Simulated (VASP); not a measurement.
# Si4W (I4_1/amd) in VASP: single point with PBE

Aim: the single point of Si4W with PBE.

Everything below comes from runs of VASP 6.6.1. Logs are shortened: lines on timing, memory, paths and dates and some standing lists are left out, and cuts for length are marked.

## Step 1: The cell of the first run

Symmetry: I4_1/amd, No. 141, tetragonal system. Conventional cell: a = 7.264 Å, b = 7.264 Å, c = 6.353 Å, α = 90.00°, β = 90.00°, γ = 90.00°. Si (site symmetry m) has 8 Si at 2.47 to 3.24 Å and 2 W at 2.50 to 2.62 Å within 3.3 Å. Within 3.3 Å of W (site symmetry -4m2) lie 8 Si at 2.50 to 2.62 Å.

The cell was generated, and may not be a known phase.

## Step 2: Single point, PBE

File INCAR:

```
SYSTEM = Si4W
PREC     = Accurate       ! precision mode
ENCUT    = 500            ! plane-wave cutoff, eV
EDIFF    = 1E-6           ! SCF threshold, eV
ISMEAR   = 0              ! smearing method
SIGMA    = 0.2            ! smearing width, eV
LREAL    = .FALSE.        ! projectors in reciprocal space
LASPH    = .TRUE.         ! aspherical terms in the spheres
NELM     = 120            ! most SCF steps
ALGO     = Normal         ! electronic algorithm
ISIF     = 2              ! what is computed and relaxed
LWAVE    = .FALSE.        ! write WAVECAR
LCHARG   = .TRUE.         ! write CHGCAR
GGA      = PE             ! functional
LELF     = .TRUE.         ! ELF
LVHAR    = .TRUE.       
NBANDS   = 41             ! bands
GGA_COMPAT= .FALSE.
```

File KPOINTS:

```
Automatic mesh
0
G
  3 3 3
  0 0 0
```

File POSCAR:

```
Si4W
1.0
   -3.6322282633      3.6322282633      3.1762698686
    3.6322282633     -3.6322282633      3.1762698686
    3.6322282633      3.6322282633     -3.1762698686
Si W
8 2
Direct
    0.0340968819      0.8633775665      0.1707193154
    0.0573417489      0.3866224335      0.6707193154
    0.6133775665      0.9426582511      0.3292806846
    0.6926582511      0.8633775665      0.8292806846
    0.1366224335      0.3073417489      0.1707193154
    0.7159031181      0.3866224335      0.3292806846
    0.6133775665      0.2840968819      0.6707193154
    0.1366224335      0.9659031181      0.8292806846
    0.5000000000      0.5000000000      0.0000000000
    0.2500000000      0.7500000000      0.5000000000
```

Potentials or basis: VASP PAW PBE potentials, release 64 (Si, W_sv).

On the command line:

```console
$ cat potpaw_PBE.64/Si/POTCAR potpaw_PBE.64/W_sv/POTCAR > POTCAR
$ mpirun -np 1 vasp_std > vasp.out
```

OUTCAR:

```text
SYSTEM = Si4W
   PREC = Accurate
   ENCUT = 500
   EDIFF = 1E-6
   ISMEAR = 0
   LREAL = .FALSE.
   LASPH = .TRUE.
   NELM = 120
   ISIF = 2
   GGA = PE

 ion  position               nearest neighbor table
   1  0.034  0.863  0.171-   5 2.47   8 2.47   4 2.48  10 2.50   9 2.62   7 3.13   7 3.13   3 3.13
                             3 3.13
   2  0.057  0.387  0.671-   3 2.47   7 2.47   6 2.48   9 2.50  10 2.62   5 3.13   5 3.13   8 3.13
                             8 3.13
   3  0.613  0.943  0.329-   2 2.47   6 2.47   7 2.48   9 2.50  10 2.62   4 3.13   4 3.13   1 3.13
                             1 3.13
   4  0.693  0.863  0.829-   5 2.47   8 2.47   1 2.48  10 2.50   9 2.62   3 3.13   3 3.13   7 3.13
                             7 3.13
   5  0.137  0.307  0.171-   1 2.47   4 2.47   8 2.48  10 2.50   9 2.62   2 3.13   2 3.13   6 3.13
                             6 3.13
   6  0.716  0.387  0.329-   3 2.47   7 2.47   2 2.48   9 2.50  10 2.62   8 3.13   8 3.13   5 3.13
                             5 3.13
   7  0.613  0.284  0.671-   2 2.47   6 2.47   3 2.48   9 2.50  10 2.62   1 3.13   1 3.13   4 3.13
                             4 3.13
   8  0.137  0.966  0.829-   1 2.47   4 2.47   5 2.48  10 2.50   9 2.62   6 3.13   6 3.13   2 3.13
                             2 3.13
   9  0.500  0.500  0.000-   2 2.50   3 2.50   6 2.50   7 2.50   5 2.62   1 2.62   4 2.62   8 2.62

  10  0.250  0.750  0.500-   1 2.50   4 2.50   5 2.50   8 2.50   7 2.62   2 2.62   3 2.62   6 2.62

  LATTYP: Found a body centered tetragonal cell.
 ALAT       =     7.2644565266
 C/A-ratio  =     0.8744686838

  Lattice vectors:

 A1 = (  -3.6322282633,   3.6322282633,   3.1762698686)
 A2 = (   3.6322282633,  -3.6322282633,   3.1762698686)
 A3 = (   3.6322282633,   3.6322282633,  -3.1762698686)

Analysis of symmetry for initial positions (statically):
=====================================================================
 Subroutine PRICEL returns:
 Original cell was already a primitive cell.

 Routine SETGRP: Setting up the symmetry group for a
 body centered tetragonal supercell.

 Subroutine GETGRP returns: Found 16 space group operations
 (whereof  8 operations were pure point group operations)
 out of a pool of 16 trial point group operations.

The static configuration has the point symmetry D_2d.
 The point group associated with its full space group is D_4h.

Analysis of symmetry for dynamics (positions and initial velocities):
=====================================================================
 Subroutine PRICEL returns:
 Original cell was already a primitive cell.

 Routine SETGRP: Setting up the symmetry group for a
 body centered tetragonal supercell.

 Subroutine GETGRP returns: Found 16 space group operations
 (whereof  8 operations were pure point group operations)
 out of a pool of 16 trial point group operations.

The dynamic configuration has the point symmetry D_2d.
 The point group associated with its full space group is D_4h.

 Subroutine INISYM returns: Found 16 space group operations
 (whereof  8 operations are pure point group operations),
 and found     1 'primitive' translations

----------------------------------------------------------------------------------------

                                     Primitive cell

  volume of cell :     167.6192

  direct lattice vectors                    reciprocal lattice vectors
    -3.632228263  3.632228263  3.176269869     0.000000000  0.137656547  0.157417355
     3.632228263 -3.632228263  3.176269869     0.137656547  0.000000000  0.157417355
     3.632228263  3.632228263 -3.176269869     0.137656547  0.137656547  0.000000000

  length of vectors
     6.039441579  6.039441579  6.039441579     0.209116112  0.209116112  0.194675755

  position of ions in fractional coordinates (direct lattice)
     0.034096882  0.863377566  0.170719315
     0.057341749  0.386622434  0.670719315
     0.613377566  0.942658251  0.329280685
     0.692658251  0.863377566  0.829280685
     0.136622434  0.307341749  0.170719315
     0.715903118  0.386622434  0.329280685
     0.613377566  0.284096882  0.670719315
     0.136622434  0.965903118  0.829280685
     0.500000000  0.500000000  0.000000000
     0.250000000  0.750000000  0.500000000

  ion indices of the primitive-cell ions
   primitive index   ion index
                 1           1
                 2           2
                 3           3
                 4           4
                 5           5
                 6           6
                 7           7
                 8           8
                 9           9
                10          10

----------------------------------------------------------------------------------------

 KPOINTS: Automatic mesh

Automatic generation of k-mesh.
 Grid dimensions read from file:
 generate k-points for:    3    3    3

 Generating k-lattice:

  Cartesian coordinates                     Fractional coordinates (reciprocal lattice)
     0.000000000  0.045885516  0.052472452     0.333333333  0.000000000 -0.000000000
     0.045885516  0.000000000  0.052472452     0.000000000  0.333333333 -0.000000000
     0.045885516  0.045885516  0.000000000     0.000000000  0.000000000  0.333333333

  Length of vectors
     0.069705371  0.069705371  0.064891918

  Shift w.r.t. Gamma in fractional coordinates (k-lattice)
     0.000000000  0.000000000  0.000000000

 Subroutine IBZKPT returns following result:
 ===========================================

 Found      6 irreducible k-points:

 Following reciprocal coordinates:
            Coordinates               Weight
  0.000000  0.000000  0.000000      1.000000
  0.333333 -0.000000  0.000000      8.000000
  0.333333  0.333333  0.000000      8.000000
 -0.333333  0.333333  0.000000      4.000000
 -0.333333  0.333333  0.333333      4.000000
 -0.333333 -0.333333  0.333333      2.000000
   k-points           NKPTS =      6   k-points in BZ     NKDIM =      6   number of bands    NBANDS=     41
   number of dos      NEDOS =    301   number of ions     NIONS =     10
   total plane-waves  NPLWV = 110592
   dimension x,y,z NGX =    48 NGY =   48 NGZ =   48
   dimension x,y,z NGXF=    96 NGYF=   96 NGZF=   96
   ions per type =               8   2
   NGX,Y,Z   is equivalent  to a cutoff of  13.21, 13.21, 13.21 a.u.
   NGXF,Y,Z  is equivalent  to a cutoff of  26.43, 26.43, 26.43 a.u.
 SYSTEM =  Si4W
   PREC   = accura    normal or accurate (medium, high low for compatibility)
   ISTART =      0    job   : 0-new  1-cont  2-samecut
   ICHARG =      2    charge: 1-file 2-atom 10-const
   ISPIN  =      1    spin polarized calculation?
   LNONCOLLINEAR =      F non collinear calculations
   LSORBIT =      F    spin-orbit coupling
   LASPH  =      T    aspherical Exc in radial PAW
   ENCUT  =  500.0 eV  36.75 Ry    6.06 a.u.  11.01 11.01 11.01*2*pi/ulx,y,z
   NELM   =    120;   NELMIN=  2; NELMDL= -5     # of ELM steps
   EDIFF  = 0.1E-05   stopping-criterion for ELM
   LREAL  =      F    real-space projection
   EDIFFG = 0.1E-04   stopping-criterion for IOM
   NSW    =      0    number of steps for IOM
   IBRION =     -1    ionic relax: 0-MD 1-quasi-New 2-CG
   NFREE  =      0    steps in history (QN), initial steepest desc. (CG)
   ISIF   =      2    stress and relaxation
   ISYM   =      2    0-nonsym 1-usesym 2-fastsym
   POTIM  = 0.5000    time-step for ionic-motion
   TEBEG  =    0.0;   TEEND  =   0.0 temperature during run
   PSTRESS=    0.0 pullay stress
   NELECT =      60.0000    total number of electrons
   NUPDOWN=      -1.0000    fix difference up-down
   EMIN   =  10.00;   EMAX   =-10.00  energy-range for DOS
   EFERMI =   0.00;   METHOD = LEGACY
   ISMEAR =     0;   SIGMA  =   0.20  broadening in eV -4-tet -1-fermi 0-gaus
   EFERMI_NEDOS =   21; number of points for ismear=-14 and -15
   IALGO  =     38    algorithm
   IMIX   =      4    mixing-type and parameters
     AMIX     =   0.40;   BMIX     =  1.00
     AMIX_MAG =   1.60;   BMIX_MAG =  1.00
  volume/ion in A,a.u.               =      16.76       113.11
  Fermi-wavevector in a.u.,A,eV,Ry     =   1.162387  2.196593 18.383420  1.351143
  Thomas-Fermi vector in A             =   2.298949
   LORBIT       =      0    0 simple, 1 ext, 2 COOP (PROOUT), +10 PAW based schemes
   GGA     = PE    functional components
   LHFCALC =     F    Hartree Fock is set to
   AEXX    =    0.0000 exact exchange contribution
   IVDW    =     0    specifies the selected vdW correction
   LEPSILON=     F    determine dielectric tensor
   LRPA    =     F    only Hartree local field effects (RPA)
 non-spin polarized calculation
 Gauss-broadening in eV      SIGMA  =   0.20
  energy-cutoff  :      500.00
  volume of cell :      167.62
 maximum number of plane-waves:      4277
 NGX is ok and might be reduce to    48
   NGX = 23   NGY = 23   NGZ = 23

 number of electron      59.9999999 magnetization

 Free energy of the ion-electron system (eV)
  ---------------------------------------------------
  ext. energy  EPLUGINS =         0.00000000
  ---------------------------------------------------
  free energy    TOTEN  =       -65.92249758 eV

  energy without entropy =      -65.81814296  energy(sigma->0) =      -65.87032027

 E-fermi :   8.0332     XC(G=0): -10.9610

 val. band max:        8.0141319909   @ k =  -0.3333  -0.3333   0.3333
 cond. band min:       8.1201728943   @ k =   0.0000   0.0000   0.0000
 fundamental gap:      0.1060409034
 Fermi energy:         8.0332187836

 k-point     1 :       0.0000    0.0000    0.0000
  band No.  band energies     occupation
      1     -65.1806      2.00000
      2     -65.1800      2.00000
      3     -29.4882      2.00000
      4     -29.4882      2.00000
      5     -29.4868      2.00000
      6     -29.4840      2.00000
[... 253 lines left out ...]
     40      11.8314      0.00000
     41      12.0064      0.00000

------------------------ aborting loop because EDIFF is reached ----------------------------------------

  FORCE on cell =-STRESS in cart. coord.  units (eV):
  Direction    XX          YY          ZZ          XY          YZ          ZX
  --------------------------------------------------------------------------------------
  -------------------------------------------------------------------------------------
  Total       -0.0573572     -0.0573572     -0.0676947      0.0000000      0.0000000      0.0000000
  in kB       -0.5482454     -0.5482454     -0.6470558      0.0000000      0.0000000      0.0000000
  external PRESSURE =      -0.5811822 kB  Pullay stress =       0.0000000 kB

 VOLUME and BASIS-vectors are now :
 -----------------------------------------------------------------------------
  energy-cutoff  :      500.00
  volume of cell :      167.62
      direct lattice vectors                 reciprocal lattice vectors
    -3.632228263  3.632228263  3.176269869     0.000000000  0.137656547  0.157417355
     3.632228263 -3.632228263  3.176269869     0.137656547  0.000000000  0.157417355
     3.632228263  3.632228263 -3.176269869     0.137656547  0.137656547  0.000000000

 POSITION                                       TOTAL-FORCE (eV/Angst)
 -----------------------------------------------------------------------------------
      3.63223     -2.39205      2.30837         0.000000     -0.012777      0.016827
      3.63223      1.24018     -0.72024         0.000000     -0.012777     -0.016827
      2.39205      0.00000      3.89651         0.012777     -0.000000      0.016827
      3.63223      2.39205      2.30837         0.000000      0.012777      0.016827
      1.24018     -0.00000      0.86790        -0.012777     -0.000000     -0.016827
      0.00000      2.39205      2.45603         0.000000      0.012777     -0.016827
      1.24018      3.63223      0.72024        -0.012777     -0.000000      0.016827
      6.02427      0.00000      0.86790         0.012777     -0.000000     -0.016827
      0.00000      0.00000      3.17627         0.000000     -0.000000      0.000000
      3.63223      0.00000      1.58813         0.000000     -0.000000      0.000000
 -----------------------------------------------------------------------------------
    total drift:                                0.000000     -0.000000     -0.000000

  FREE ENERGIE OF THE ION-ELECTRON SYSTEM (eV)
  ---------------------------------------------------
  free  energy   TOTEN  =       -65.9224975758 eV

  energy  without entropy=      -65.8181429602  energy(sigma->0) =      -65.87032027
```

Run time: 62 s. Hardware: 1 thread of Intel Xeon 8481C, shared host; peak memory 0.32 GiB.

What came out:

- Free energy: -65.9225 eV
- Pressure: -0.1 GPa
- Largest force: 0.021 eV/Å
- Band gap on the k mesh: zero (bands 30 and 31 overlap by 0.17 eV)

Forces in eV/Å, atoms in the order of the input:
```
Si   0.000 -0.013  0.017
Si   0.000 -0.013 -0.017
Si   0.013  0.000  0.017
Si   0.000  0.013  0.017
Si  -0.013  0.000 -0.017
Si   0.000  0.013 -0.017
Si  -0.013  0.000  0.017
Si   0.013  0.000 -0.017
W    0.000  0.000  0.000
W    0.000  0.000  0.000
```

Levels at points of the mesh, in eV from the Fermi level:
```
           k point  band 26  band 27  band 28  band 29  band 30  band 31  band 32  band 33  band 34  band 35
(0.00, 0.00, 0.00)    -1.51    -1.05     0.09     0.09     0.14     1.38     1.38     1.47     1.74     2.06
```

Caveat: the k points lie up to 0.44 Å⁻¹ apart; spin-orbit coupling is left out, which moves the levels of the heavy elements.

The gap in the log of VASP goes by the Fermi energy; the results here count the filled bands.